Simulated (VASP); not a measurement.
# Mg2ZnO3 (P6/mmm) in VASP: single point with PBE

Aim: the single point of Mg2ZnO3 with PBE.

Everything below comes from runs of VASP 6.6.1. Logs are shortened: lines on timing, memory, paths and dates and some standing lists are left out, and cuts for length are marked.

### 1 The cell of the first run

Symmetry: P6/mmm, No. 191, hexagonal system. The conventional cell has a = 3.947 Å, b = 3.947 Å, c = 6.833 Å, α = 90.00°, β = 90.00°, γ = 120.00°. Mg (site symmetry -6m2) has 3 Mg at 2.28 Å and 3 O at 2.28 Å within 3.0 Å. Zn (site symmetry 6/mmm) has 6 O at 2.28 Å within 3.0 Å. Within 3.0 Å of O (site symmetry 6/mmm) lie 6 Mg at 2.28 Å. Within 3.0 Å of O (site symmetry -6m2) lie 3 O at 2.28 Å and 3 Zn at 2.28 Å.

### 2 Single point, PBE

Input file INCAR:

```
SYSTEM = Mg2ZnO3
  ALGO = Normal
  EDIFF = 1E-6
  ENCUT = 520
  GGA = PE
  ISIF = 2
  ISMEAR = 0
  LASPH = .TRUE.
  LCHARG = .TRUE.
  LELF = .TRUE.
  LREAL = .FALSE.
  LVHAR = .TRUE.
  LWAVE = .FALSE.
  NBANDS = 26
  NELM = 100
  PREC = Accurate
  SIGMA = 0.1
```

Input file KPOINTS:

```
k-points
0
G
  6 6 4
  0 0 0
```

Input file POSCAR:

```
Mg2ZnO3
1.0
    3.9473909300      0.0000000000      0.0000000000
   -1.9736954600      3.4185408200      0.0000000000
    0.0000000000      0.0000000000      6.8334600900
Mg Zn O
2 1 3
Direct
    0.3333333300      0.6666666700      0.5000000000
    0.6666666700      0.3333333300      0.5000000000
    0.0000000000      0.0000000000      0.0000000000
    0.0000000000      0.0000000000      0.5000000000
    0.3333333300      0.6666666700      0.0000000000
    0.6666666700      0.3333333300      0.0000000000
```

Potentials or basis: VASP PAW PBE potentials, release 64 (Mg, Zn, O).

Started as:

```bash
> cat potpaw_PBE.64/Mg/POTCAR potpaw_PBE.64/Zn/POTCAR potpaw_PBE.64/O/POTCAR > POTCAR
> mpirun -np 1 vasp_std > vasp.out
```

OUTCAR:

```text
SYSTEM = Mg2ZnO3
   EDIFF = 1E-6
   ENCUT = 520
   GGA = PE
   ISIF = 2
   ISMEAR = 0
   LASPH = .TRUE.
   LREAL = .FALSE.
   NELM = 100
   PREC = Accurate

 ion  position               nearest neighbor table
   1  0.333  0.667  0.500-   2 2.28   4 2.28   2 2.28   4 2.28   4 2.28   2 2.28
   2  0.667  0.333  0.500-   1 2.28   4 2.28   1 2.28   4 2.28   4 2.28   1 2.28
   3  0.000  0.000  0.000-   5 2.28   6 2.28   5 2.28   6 2.28   6 2.28   5 2.28
   4  0.000  0.000  0.500-   1 2.28   2 2.28   1 2.28   2 2.28   2 2.28   1 2.28
   5  0.333  0.667  0.000-   3 2.28   3 2.28   3 2.28
   6  0.667  0.333  0.000-   3 2.28   3 2.28   3 2.28

  LATTYP: Found a hexagonal cell.
 ALAT       =     3.9473909300
 C/A-ratio  =     1.7311333514

  Lattice vectors:

 A1 = (   3.9473909300,   0.0000000000,   0.0000000000)
 A2 = (  -1.9736954600,   3.4185408200,   0.0000000000)
 A3 = (   0.0000000000,   0.0000000000,   6.8334600900)

Analysis of symmetry for initial positions (statically):
=====================================================================
 Subroutine PRICEL returns:
 Original cell was already a primitive cell.

 Routine SETGRP: Setting up the symmetry group for a
 hexagonal supercell.

 Subroutine GETGRP returns: Found 24 space group operations
 (whereof 24 operations were pure point group operations)
 out of a pool of 24 trial point group operations.

The static configuration has the point symmetry D_6h.

Analysis of symmetry for dynamics (positions and initial velocities):
=====================================================================
 Subroutine PRICEL returns:
 Original cell was already a primitive cell.

 Routine SETGRP: Setting up the symmetry group for a
 hexagonal supercell.

 Subroutine GETGRP returns: Found 24 space group operations
 (whereof 24 operations were pure point group operations)
 out of a pool of 24 trial point group operations.

The dynamic configuration has the point symmetry D_6h.

 Subroutine INISYM returns: Found 24 space group operations
 (whereof 24 operations are pure point group operations),
 and found     1 'primitive' translations

----------------------------------------------------------------------------------------

                                     Primitive cell

  volume of cell :      92.2129

  direct lattice vectors                    reciprocal lattice vectors
     3.947390930  0.000000000  0.000000000     0.253331889  0.146261234  0.000000000
    -1.973695460  3.418540820  0.000000000     0.000000000  0.292522469  0.000000000
     0.000000000  0.000000000  6.833460090     0.000000000  0.000000000  0.146338749

  length of vectors
     3.947390930  3.947390924  6.833460090     0.292522468  0.292522469  0.146338749

  position of ions in fractional coordinates (direct lattice)
     0.333333330  0.666666670  0.500000000
     0.666666670  0.333333330  0.500000000
     0.000000000  0.000000000  0.000000000
     0.000000000  0.000000000  0.500000000
     0.333333330  0.666666670  0.000000000
     0.666666670  0.333333330  0.000000000

  ion indices of the primitive-cell ions
   primitive index   ion index
                 1           1
                 2           2
                 3           3
                 4           4
                 5           5
                 6           6

----------------------------------------------------------------------------------------

 KPOINTS: k-points

Automatic generation of k-mesh.
 Grid dimensions read from file:
 generate k-points for:    6    6    4

 Generating k-lattice:

  Cartesian coordinates                     Fractional coordinates (reciprocal lattice)
     0.042221981  0.024376872  0.000000000     0.166666667  0.000000000  0.000000000
     0.000000000  0.048753745  0.000000000     0.000000000  0.166666667  0.000000000
     0.000000000  0.000000000  0.036584687     0.000000000  0.000000000  0.250000000

  Length of vectors
     0.048753745  0.048753745  0.036584687

  Shift w.r.t. Gamma in fractional coordinates (k-lattice)
     0.000000000  0.000000000  0.000000000

 Subroutine IBZKPT returns following result:
 ===========================================

 Found     21 irreducible k-points:

 Following reciprocal coordinates:
            Coordinates               Weight
  0.000000  0.000000  0.000000      1.000000
  0.166667  0.000000  0.000000      6.000000
  0.333333 -0.000000  0.000000      6.000000
  0.500000  0.000000  0.000000      3.000000
  0.166667  0.166667  0.000000      6.000000
  0.333333  0.166667  0.000000     12.000000
[... 13 lines left out ...]
  0.333333  0.166667  0.500000     12.000000
  0.333333  0.333333  0.500000      2.000000
   k-points           NKPTS =     21   k-points in BZ     NKDIM =     21   number of bands    NBANDS=     26
   number of dos      NEDOS =    301   number of ions     NIONS =      6
   total plane-waves  NPLWV =  48600
   dimension x,y,z NGX =    30 NGY =   30 NGZ =   54
   dimension x,y,z NGXF=    60 NGYF=   60 NGZF=  108
   ions per type =               2   1   3
   NGX,Y,Z   is equivalent  to a cutoff of  12.63, 12.63, 13.14 a.u.
   NGXF,Y,Z  is equivalent  to a cutoff of  25.27, 25.27, 26.27 a.u.
 SYSTEM =  Mg2ZnO3
   PREC   = accura    normal or accurate (medium, high low for compatibility)
   ISTART =      0    job   : 0-new  1-cont  2-samecut
   ICHARG =      2    charge: 1-file 2-atom 10-const
   ISPIN  =      1    spin polarized calculation?
   LNONCOLLINEAR =      F non collinear calculations
   LSORBIT =      F    spin-orbit coupling
   LASPH  =      T    aspherical Exc in radial PAW
   ENCUT  =  520.0 eV  38.22 Ry    6.18 a.u.   7.34  7.34 12.71*2*pi/ulx,y,z
   NELM   =    100;   NELMIN=  2; NELMDL= -5     # of ELM steps
   EDIFF  = 0.1E-05   stopping-criterion for ELM
   LREAL  =      F    real-space projection
   EDIFFG = 0.1E-04   stopping-criterion for IOM
   NSW    =      0    number of steps for IOM
   IBRION =     -1    ionic relax: 0-MD 1-quasi-New 2-CG
   NFREE  =      0    steps in history (QN), initial steepest desc. (CG)
   ISIF   =      2    stress and relaxation
   ISYM   =      2    0-nonsym 1-usesym 2-fastsym
   POTIM  = 0.5000    time-step for ionic-motion
   TEBEG  =    0.0;   TEEND  =   0.0 temperature during run
   PSTRESS=    0.0 pullay stress
   NELECT =      34.0000    total number of electrons
   NUPDOWN=      -1.0000    fix difference up-down
   EMIN   =  10.00;   EMAX   =-10.00  energy-range for DOS
   EFERMI =   0.00;   METHOD = LEGACY
   ISMEAR =     0;   SIGMA  =   0.10  broadening in eV -4-tet -1-fermi 0-gaus
   EFERMI_NEDOS =   21; number of points for ismear=-14 and -15
   IALGO  =     38    algorithm
   IMIX   =      4    mixing-type and parameters
     AMIX     =   0.40;   BMIX     =  1.00
     AMIX_MAG =   1.60;   BMIX_MAG =  1.00
  volume/ion in A,a.u.               =      15.37       103.71
  Fermi-wavevector in a.u.,A,eV,Ry     =   1.173917  2.218381 18.749922  1.378080
  Thomas-Fermi vector in A             =   2.310322
   LORBIT       =      0    0 simple, 1 ext, 2 COOP (PROOUT), +10 PAW based schemes
   GGA     = PE    functional components
   LHFCALC =     F    Hartree Fock is set to
   AEXX    =    0.0000 exact exchange contribution
   IVDW    =     0    specifies the selected vdW correction
   LEPSILON=     F    determine dielectric tensor
   LRPA    =     F    only Hartree local field effects (RPA)
 non-spin polarized calculation
 Gauss-broadening in eV      SIGMA  =   0.10
  energy-cutoff  :      520.00
  volume of cell :       92.21
 maximum number of plane-waves:      2527
 NGX is ok and might be reduce to    30
   NGX = 15   NGY = 15   NGZ = 25

 number of electron      33.9999985 magnetization

 Free energy of the ion-electron system (eV)
  ---------------------------------------------------
  ext. energy  EPLUGINS =         0.00000000
  ---------------------------------------------------
  free energy    TOTEN  =       -18.56513080 eV

  energy without entropy =      -18.54537556  energy(sigma->0) =      -18.55525318

 E-fermi :   2.2269     XC(G=0):  -9.2049

 val. band max:        2.2087108480   @ k =   0.1667   0.1667   0.0000
 cond. band min:       2.2973823379   @ k =   0.3333   0.1667   0.2500
 fundamental gap:      0.0886714899
 Fermi energy:         2.2268547078

 k-point     1 :       0.0000    0.0000    0.0000
  band No.  band energies     occupation
      1     -17.4279      2.00000
      2     -15.9546      2.00000
      3     -13.1711      2.00000
      4      -4.4079      2.00000
      5      -4.4079      2.00000
      6      -3.9251      2.00000
[... 18 lines left out ...]
     25      11.0524      0.00000
     26      11.4944      0.00000

 k-point     2 :       0.1667    0.0000    0.0000
  band No.  band energies     occupation
      1     -17.3887      2.00000
      2     -15.8031      2.00000
      3     -13.3825      2.00000
      4      -4.3061      2.00000
      5      -4.1671      2.00000
      6      -4.1257      2.00000
[... 18 lines left out ...]
     25      10.0235      0.00000
     26      10.3546      0.00000

 k-point     3 :       0.3333   -0.0000    0.0000
  band No.  band energies     occupation
      1     -17.3097      2.00000
      2     -15.4037      2.00000
      3     -13.8837      2.00000
      4      -4.8982      2.00000
      5      -4.0400      2.00000
      6      -4.0388      2.00000
[... 485 lines left out ...]
 k-point    20 :       0.3333    0.1667    0.5000
  band No.  band energies     occupation
      1     -17.2700      2.00000
      2     -15.0836      2.00000
      3     -14.2374      2.00000
      4      -5.0304      2.00000
      5      -4.2403      2.00000
      6      -4.0742      2.00000
[... 18 lines left out ...]
     25       9.9515      0.00000
     26      11.5163      0.00000

 k-point    21 :       0.3333    0.3333    0.5000
  band No.  band energies     occupation
      1     -17.2508      2.00000
      2     -14.6646      2.00000
      3     -14.6646      2.00000
      4      -4.6757      2.00000
      5      -4.6757      2.00000
      6      -4.4266      2.00000
[... 18 lines left out ...]
     25      10.2506      0.00000
     26      12.0089      0.00000

------------------------ aborting loop because EDIFF is reached ----------------------------------------

  FORCE on cell =-STRESS in cart. coord.  units (eV):
  Direction    XX          YY          ZZ          XY          YZ          ZX
  --------------------------------------------------------------------------------------
  -------------------------------------------------------------------------------------
  Total        3.7645309      3.7645309     -5.9002446      0.0000000      0.0000000      0.0000000
  in kB       65.4078505     65.4078504   -102.5153802      0.0000001      0.0000000      0.0000000
  external PRESSURE =       9.4334402 kB  Pullay stress =       0.0000000 kB

 VOLUME and BASIS-vectors are now :
 -----------------------------------------------------------------------------
  energy-cutoff  :      520.00
  volume of cell :       92.21
      direct lattice vectors                 reciprocal lattice vectors
     3.947390930  0.000000000  0.000000000     0.253331889  0.146261234  0.000000000
    -1.973695460  3.418540820  0.000000000     0.000000000  0.292522469  0.000000000
     0.000000000  0.000000000  6.833460090     0.000000000  0.000000000  0.146338749

 POSITION                                       TOTAL-FORCE (eV/Angst)
 -----------------------------------------------------------------------------------
     -0.00000      2.27903      3.41673        -0.000000     -0.000000      0.000000
      1.97370      1.13951      3.41673        -0.000000     -0.000000     -0.000000
      0.00000      0.00000      0.00000        -0.000000     -0.000000     -0.000000
      0.00000      0.00000      3.41673        -0.000000     -0.000000     -0.000000
     -0.00000      2.27903      0.00000         0.000000     -0.000000     -0.000000
      1.97370      1.13951      0.00000        -0.000000      0.000000     -0.000000
 -----------------------------------------------------------------------------------
    total drift:                               -0.000000      0.000000     -0.000000

  FREE ENERGIE OF THE ION-ELECTRON SYSTEM (eV)
  ---------------------------------------------------
  free  energy   TOTEN  =       -18.5651307978 eV

  energy  without entropy=      -18.5453755558  energy(sigma->0) =      -18.55525318
```

It took 72 s on 1 thread of Intel Xeon Platinum 8259CL at 2.50GHz (Skylake/Cascade Lake), shared host; peak memory 0.23 GiB.

Results:

```
Free energy            : -18.5651 eV
Pressure               : 0.9 GPa
Band gap on the k mesh : zero (band 17 reaches 2.73 eV, above the bottom of band 18 at 1.57 eV)
```
